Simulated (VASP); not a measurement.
# ThTe2 (Fm-3m) in VASP: a series of runs

ThTe2 is run at these levels: PBE; tasks: single point.

Everything below comes from runs of VASP 6.6.1. Logs are shortened: lines on timing, memory, paths and dates and some standing lists are left out, and cuts for length are marked.

### Step 1. The cell of the first run

The structure is cubic, space group Fm-3m (No. 225). The conventional cell has a = 7.557 Å, b = 7.557 Å, c = 7.557 Å, α = 90.00°, β = 90.00°, γ = 90.00°. Within 4.3 Å of Th (site symmetry m-3m) lie 8 Te at 3.27 Å. Te (site symmetry -43m) has 4 Th at 3.27 Å and 6 Te at 3.78 Å within 4.3 Å.

### Step 2. Single point, PBE (35.96 Å³/atom)

INCAR reads:

```
ALGO = Normal
EDIFF = 1E-6
ENCUT = 500
GGA = PE
GGA_COMPAT = F
ISIF = 2
ISMEAR = 0
LASPH = T
LCHARG = F
LMAXMIX = 6
LREAL = F
LWAVE = F
NBANDS = 19
NELM = 200
PREC = Accurate
SIGMA = 0.05
```

KPOINTS reads:

```
k-points
0
Gamma
  4 4 4
```

POSCAR reads:

```
ThTe2
1.0
    0.0000000000      3.7783935742      3.7783935742
    3.7783935742      0.0000000000      3.7783935742
    3.7783935742      3.7783935742      0.0000000000
Th Te
1 2
Direct
    0.0000000000      0.0000000000      0.0000000000
    0.2500000000      0.2500000000      0.2500000000
    0.7500000000      0.7500000000      0.7500000000
```

Potentials or basis: VASP PAW PBE potentials, release 64 (Th, Te).

Run with:

```
cat potpaw_PBE.64/Th/POTCAR potpaw_PBE.64/Te/POTCAR > POTCAR
mpirun -np 1 vasp_std > vasp.out
```

OUTCAR:

```text
EDIFF = 1E-6
   ENCUT = 500
   GGA = PE
   ISIF = 2
   ISMEAR = 0
   LASPH = T
   LREAL = F
   NELM = 200
   PREC = Accurate

 ion  position               nearest neighbor table
   1  0.000  0.000  0.000-   3 3.27   3 3.27   3 3.27   2 3.27   3 3.27   2 3.27   2 3.27   2 3.27

   2  0.250  0.250  0.250-   1 3.27   1 3.27   1 3.27   1 3.27
   3  0.750  0.750  0.750-   1 3.27   1 3.27   1 3.27   1 3.27

  LATTYP: Found a face centered cubic cell.
 ALAT       =     7.5567871484

  Lattice vectors:

 A1 = (   0.0000000000,   3.7783935742,   3.7783935742)
 A2 = (   3.7783935742,   0.0000000000,   3.7783935742)
 A3 = (   3.7783935742,   3.7783935742,   0.0000000000)

Analysis of symmetry for initial positions (statically):
=====================================================================
 Subroutine PRICEL returns:
 Original cell was already a primitive cell.

 Routine SETGRP: Setting up the symmetry group for a
 face centered cubic supercell.

 Subroutine GETGRP returns: Found 48 space group operations
 (whereof 48 operations were pure point group operations)
 out of a pool of 48 trial point group operations.

The static configuration has the point symmetry O_h .

Analysis of symmetry for dynamics (positions and initial velocities):
=====================================================================
 Subroutine PRICEL returns:
 Original cell was already a primitive cell.

 Routine SETGRP: Setting up the symmetry group for a
 face centered cubic supercell.

 Subroutine GETGRP returns: Found 48 space group operations
 (whereof 48 operations were pure point group operations)
 out of a pool of 48 trial point group operations.

The dynamic configuration has the point symmetry O_h .

 Subroutine INISYM returns: Found 48 space group operations
 (whereof 48 operations are pure point group operations),
 and found     1 'primitive' translations

----------------------------------------------------------------------------------------

                                     Primitive cell

  volume of cell :     107.8826

  direct lattice vectors                    reciprocal lattice vectors
     0.000000000  3.778393574  3.778393574    -0.132331371  0.132331371  0.132331371
     3.778393574  0.000000000  3.778393574     0.132331371 -0.132331371  0.132331371
     3.778393574  3.778393574  0.000000000     0.132331371  0.132331371 -0.132331371

  length of vectors
     5.343455437  5.343455437  5.343455437     0.229204657  0.229204657  0.229204657

  position of ions in fractional coordinates (direct lattice)
     0.000000000  0.000000000  0.000000000
     0.250000000  0.250000000  0.250000000
     0.750000000  0.750000000  0.750000000

  ion indices of the primitive-cell ions
   primitive index   ion index
                 1           1
                 2           2
                 3           3

----------------------------------------------------------------------------------------

 KPOINTS: k-points

Automatic generation of k-mesh.
 Grid dimensions read from file:
 generate k-points for:    4    4    4

 Generating k-lattice:

  Cartesian coordinates                     Fractional coordinates (reciprocal lattice)
    -0.033082843  0.033082843  0.033082843     0.250000000  0.000000000  0.000000000
     0.033082843 -0.033082843  0.033082843     0.000000000  0.250000000  0.000000000
     0.033082843  0.033082843 -0.033082843     0.000000000  0.000000000  0.250000000

  Length of vectors
     0.057301164  0.057301164  0.057301164

  Shift w.r.t. Gamma in fractional coordinates (k-lattice)
     0.000000000  0.000000000  0.000000000

 Subroutine IBZKPT returns following result:
 ===========================================

 Found      8 irreducible k-points:

 Following reciprocal coordinates:
            Coordinates               Weight
  0.000000  0.000000  0.000000      1.000000
  0.250000  0.000000  0.000000      8.000000
  0.500000  0.000000  0.000000      4.000000
  0.250000  0.250000  0.000000      6.000000
  0.500000  0.250000  0.000000     24.000000
 -0.250000  0.250000  0.000000     12.000000
  0.500000  0.500000  0.000000      3.000000
 -0.250000  0.500000  0.250000      6.000000
   k-points           NKPTS =      8   k-points in BZ     NKDIM =      8   number of bands    NBANDS=     19
   number of dos      NEDOS =    301   number of ions     NIONS =      3
   total plane-waves  NPLWV =  64000
   dimension x,y,z NGX =    40 NGY =   40 NGZ =   40
   dimension x,y,z NGXF=    80 NGYF=   80 NGZF=   80
   ions per type =               1   2
   NGX,Y,Z   is equivalent  to a cutoff of  12.44, 12.44, 12.44 a.u.
   NGXF,Y,Z  is equivalent  to a cutoff of  24.89, 24.89, 24.89 a.u.
 SYSTEM =  unknown system
   PREC   = accura    normal or accurate (medium, high low for compatibility)
   ISTART =      0    job   : 0-new  1-cont  2-samecut
   ICHARG =      2    charge: 1-file 2-atom 10-const
   ISPIN  =      1    spin polarized calculation?
   LNONCOLLINEAR =      F non collinear calculations
   LSORBIT =      F    spin-orbit coupling
   LASPH  =      T    aspherical Exc in radial PAW
   ENCUT  =  500.0 eV  36.75 Ry    6.06 a.u.   9.74  9.74  9.74*2*pi/ulx,y,z
   NELM   =    200;   NELMIN=  2; NELMDL= -5     # of ELM steps
   EDIFF  = 0.1E-05   stopping-criterion for ELM
   LREAL  =      F    real-space projection
   EDIFFG = 0.1E-04   stopping-criterion for IOM
   NSW    =      0    number of steps for IOM
   IBRION =     -1    ionic relax: 0-MD 1-quasi-New 2-CG
   NFREE  =      0    steps in history (QN), initial steepest desc. (CG)
   ISIF   =      2    stress and relaxation
   ISYM   =      2    0-nonsym 1-usesym 2-fastsym
   POTIM  = 0.5000    time-step for ionic-motion
   TEBEG  =    0.0;   TEEND  =   0.0 temperature during run
   PSTRESS=    0.0 pullay stress
   NELECT =      24.0000    total number of electrons
   NUPDOWN=      -1.0000    fix difference up-down
   EMIN   =  10.00;   EMAX   =-10.00  energy-range for DOS
[... 5 lines left out ...]
     AMIX     =   0.40;   BMIX     =  1.00
     AMIX_MAG =   1.60;   BMIX_MAG =  1.00
  volume/ion in A,a.u.               =      35.96       242.68
  Fermi-wavevector in a.u.,A,eV,Ry     =   0.991961  1.874535 13.387958  0.983987
  Thomas-Fermi vector in A             =   2.123740
   LORBIT       =      0    0 simple, 1 ext, 2 COOP (PROOUT), +10 PAW based schemes
   GGA     = PE    functional components
   LHFCALC =     F    Hartree Fock is set to
   AEXX    =    0.0000 exact exchange contribution
   IVDW    =     0    specifies the selected vdW correction
   LEPSILON=     F    determine dielectric tensor
   LRPA    =     F    only Hartree local field effects (RPA)
 non-spin polarized calculation
 Gauss-broadening in eV      SIGMA  =   0.05
  energy-cutoff  :      500.00
  volume of cell :      107.88
 maximum number of plane-waves:      2764
 NGX is ok and might be reduce to    40
   NGX = 19   NGY = 19   NGZ = 19

 number of electron      24.0000001 magnetization

 Free energy of the ion-electron system (eV)
  ---------------------------------------------------
  ext. energy  EPLUGINS =         0.00000000
  ---------------------------------------------------
  free energy    TOTEN  =       -17.14890660 eV

  energy without entropy =      -17.14890660  energy(sigma->0) =      -17.14890660

 E-fermi :   5.8370     XC(G=0):  -9.1414

 val. band max:        5.5512186707   @ k =   0.5000   0.5000   0.0000
 cond. band min:       6.3849559989   @ k =   0.5000   0.5000   0.0000
 fundamental gap:      0.8337373281
 Fermi energy:         5.8370391726

 k-point     1 :       0.0000    0.0000    0.0000
  band No.  band energies     occupation
      1     -34.3543      2.00000
      2     -12.2416      2.00000
      3     -12.2416      2.00000
      4     -12.2416      2.00000
      5      -5.9147      2.00000
      6      -3.8433      2.00000
[... 11 lines left out ...]
     18       7.9759      0.00000
     19       8.3816      0.00000

 k-point     2 :       0.2500    0.0000    0.0000
  band No.  band energies     occupation
      1     -34.3536      2.00000
      2     -12.3157      2.00000
      3     -12.2496      2.00000
      4     -12.2496      2.00000
      5      -5.5112      2.00000
      6      -4.2010      2.00000
[... 11 lines left out ...]
     18       7.6785      0.00000
     19       8.0241      0.00000

 k-point     3 :       0.5000    0.0000    0.0000
  band No.  band energies     occupation
      1     -34.3530      2.00000
      2     -12.3855      2.00000
      3     -12.2575      2.00000
      4     -12.2575      2.00000
      5      -5.0585      2.00000
      6      -4.4980      2.00000
[... 11 lines left out ...]
     18       7.6851      0.00000
     19       8.0292      0.00000

 k-point     4 :       0.2500    0.2500    0.0000
  band No.  band energies     occupation
      1     -34.3534      2.00000
      2     -12.3240      2.00000
      3     -12.2603      2.00000
      4     -12.2603      2.00000
      5      -5.3561      2.00000
      6      -4.2994      2.00000
[... 11 lines left out ...]
     18       7.7186      0.00000
     19       7.9175      0.00000

 k-point     5 :       0.5000    0.2500    0.0000
  band No.  band energies     occupation
      1     -34.3527      2.00000
      2     -12.3674      2.00000
      3     -12.2951      2.00000
      4     -12.2682      2.00000
      5      -4.8570      2.00000
      6      -4.5755      2.00000
[... 11 lines left out ...]
     18       7.6783      0.00000
     19       7.8419      0.00000

 k-point     6 :      -0.2500    0.2500    0.0000
  band No.  band energies     occupation
      1     -34.3530      2.00000
      2     -12.3443      2.00000
      3     -12.3006      2.00000
      4     -12.2575      2.00000
      5      -5.0396      2.00000
      6      -4.4901      2.00000
[... 11 lines left out ...]
     18       7.6677      0.00000
     19       7.7607      0.00000

 k-point     7 :       0.5000    0.5000    0.0000
  band No.  band energies     occupation
      1     -34.3525      2.00000
      2     -12.4005      2.00000
      3     -12.2788      2.00000
      4     -12.2788      2.00000
      5      -4.6558      2.00000
      6      -4.6499      2.00000
[... 11 lines left out ...]
     18       7.7113      0.00000
     19       7.8366      0.00000

 k-point     8 :      -0.2500    0.5000    0.2500
  band No.  band energies     occupation
      1     -34.3525      2.00000
      2     -12.3404      2.00000
      3     -12.3404      2.00000
      4     -12.2791      2.00000
      5      -4.6540      2.00000
      6      -4.6540      2.00000
[... 11 lines left out ...]
     18       7.6591      0.00000
     19       7.6746      0.00000

------------------------ aborting loop because EDIFF is reached ----------------------------------------

  FORCE on cell =-STRESS in cart. coord.  units (eV):
  Direction    XX          YY          ZZ          XY          YZ          ZX
  --------------------------------------------------------------------------------------
  -------------------------------------------------------------------------------------
  Total       -0.1754794     -0.1754794     -0.1754794     -0.0000000     -0.0000000      0.0000000
  in kB       -2.6060647     -2.6060647     -2.6060647     -0.0000000     -0.0000000      0.0000000
  external PRESSURE =      -2.6060647 kB  Pullay stress =       0.0000000 kB

 VOLUME and BASIS-vectors are now :
 -----------------------------------------------------------------------------
  energy-cutoff  :      500.00
  volume of cell :      107.88
      direct lattice vectors                 reciprocal lattice vectors
     0.000000000  3.778393574  3.778393574    -0.132331371  0.132331371  0.132331371
     3.778393574  0.000000000  3.778393574     0.132331371 -0.132331371  0.132331371
     3.778393574  3.778393574  0.000000000     0.132331371  0.132331371 -0.132331371

 POSITION                                       TOTAL-FORCE (eV/Angst)
 -----------------------------------------------------------------------------------
      0.00000      0.00000      0.00000         0.000000      0.000000      0.000000
      1.88920      1.88920      1.88920        -0.000000      0.000000      0.000000
      5.66759      5.66759      5.66759         0.000000     -0.000000     -0.000000
 -----------------------------------------------------------------------------------
    total drift:                               -0.000000      0.000000      0.000000

  FREE ENERGIE OF THE ION-ELECTRON SYSTEM (eV)
  ---------------------------------------------------
  free  energy   TOTEN  =       -17.1489066032 eV

  energy  without entropy=      -17.1489066032  energy(sigma->0) =      -17.14890660
```

Run time: 15 s. Hardware: 1 thread of Intel Xeon 6975P-C (Granite Rapids), shared host; peak memory 0.24 GiB.

What came out:

* Free energy: -17.1489 eV
* Pressure: -0.3 GPa
* Band gap on the k mesh: 0.83 eV

Levels at points of the mesh, in eV from the valence-band top:
| k point | band 8 | band 9 | band 10 | band 11 | band 12 | band 13 | band 14 | band 15 | band 16 | band 17 |
| --- | --- | --- | --- | --- | --- | --- | --- | --- | --- | --- |
| (0.00, 0.00, 0.00) | -3.68 | -3.68 | -0.43 | -0.43 | -0.43 | 1.10 | 1.10 | 2.12 | 2.12 | 2.12 |
| (0.50, 0.00, 0.00) | -2.96 | -2.44 | -1.95 | -1.57 | -1.57 | 1.60 | 1.60 | 1.70 | 1.98 | 1.98 |
| (0.50, 0.50, 0.00) | -2.77 | -2.77 | -0.93 | -0.93 | 0.00 | 0.83 | 1.67 | 1.94 | 1.94 | 2.11 |

Caveat: spin-orbit coupling is left out, which moves the levels of the heavy elements. A k mesh can miss the band edges.

[end of part 1 of 2]
